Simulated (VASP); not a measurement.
Here is a VASP 6.6.1 calculation.

File INCAR:

```
  ALGO = Normal
  DIPOL = 0.5 0.5 0.500
  EDIFF = 1E-6
  ENCUT = 400
  GGA = PE
  GGA_COMPAT = False
  IDIPOL = 3
  ISIF = 2
  ISMEAR = 0
  IVDW = 12
  LASPH = True
  LCHARG = True
  LDIPOL = True
  LELF = True
  LREAL = False
  LVACPOTAV = True
  LVHAR = True
  LWAVE = False
  NBANDS = 16
  NELM = 120
  NELMDL = -8
  PREC = Accurate
  SIGMA = 0.01
```

File KPOINTS:

```
k-points
0
Gamma
  9 9 1
```

POSCAR

```
InAs
1.0
    4.3970000000      0.0000000000      0.0000000000
   -2.1985000000      3.8079137004      0.0000000000
    0.0000000000      0.0000000000     28.0000000000
In As
1 1
Direct
    0.3333333333      0.6666666667      0.5179285714
    0.6666666667      0.3333333333      0.4820714286
```

Potentials or basis: VASP PAW PBE potentials, release 64 (In_d, As).

Command:

```bash
$ cat potpaw_PBE.64/In_d/POTCAR potpaw_PBE.64/As/POTCAR > POTCAR
$ mpirun -np 1 vasp_std > vasp.out
```

What does it give for the band gap on the k mesh?

0.86 eV (least direct gap 0.87 eV).

Estimate the dispersion energy per atom.

-0.128 eV.

Estimate the largest force.

1.144 eV/Å.

Forces on the atoms (eV/Å):
```
In   0.000  0.000 -1.144
As   0.000  0.000  1.144
```

Caveat: spin-orbit coupling is left out, which moves the levels of the heavy elements.

Timing: the PBE+D3(BJ) single point behind this (2 atoms in its input) took 74 s on one MPI rank of Intel Xeon 6975P-C (Granite Rapids). The host was shared with other jobs, which can slow a run.
